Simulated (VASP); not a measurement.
# HfBe2Si2: single point with PBE

Crystal: HfBe2Si2.

```
Hf Be Si
1.0
     4.49334    0.00000    0.00000
    -2.24667    3.89135    0.00000
     0.00000    0.00000    4.27672
Hf Be Si
1 2 2
Direct
  0.00000 0.00000 0.50000
  0.33333 0.66667 0.50000
  0.66667 0.33333 0.50000
  0.33333 0.66667 0.00000
  0.66667 0.33333 0.00000
```

The cell was generated, and may not be a known phase.

| Property | Result |
| --- | --- |
| Program | VASP 6.6.1 |
| Task | single point |
| Functional | PBE |
| Potentials or basis | VASP PAW PBE potentials, release 64 (Hf_pv, Be, Si) |
| Cutoff | 520 eV |
| k mesh | 6 × 6 × 4 |
| Occupations | gaussian, width 0.1 eV |
| Spin | no spin polarisation |

The pressure is 0.0 GPa and the band gap on the k mesh is zero (bands 11 and 12 overlap by 1.84 eV).

Stress tensor (GPa, compression positive):
```
 0.06  0.00  0.00
 0.00  0.06  0.00
 0.00  0.00 -0.07
```

Levels at points of the mesh, in eV from the Fermi level:
```
           k point  band 7  band 8  band 9  band 10  band 11  band 12  band 13  band 14  band 15  band 16
(0.00, 0.00, 0.00)   -4.37   -3.94   -3.42    -0.08    -0.04    -0.04     0.85     0.91     0.91     1.21
(0.50, 0.00, 0.00)   -4.18   -3.39   -2.28    -1.81    -0.48     0.16     0.56     1.00     2.36     3.54
(0.00, 0.00, 0.50)   -2.85   -2.85   -2.31    -2.31    -1.12    -1.12    -0.64     1.55     3.05     3.13
(0.50, 0.00, 0.50)   -5.90   -3.92   -1.62    -1.38    -1.13     0.50     1.94     2.36     2.62     3.71
```

Wall time 39 s on 1 thread of Intel Xeon 8259CL (shared host), peak memory 0.21 GiB.

Caveat: the k points lie up to 0.37 Å⁻¹ apart, too coarse for converged energies and pressures of a metal; spin-orbit coupling is left out, which moves the levels of the heavy elements.
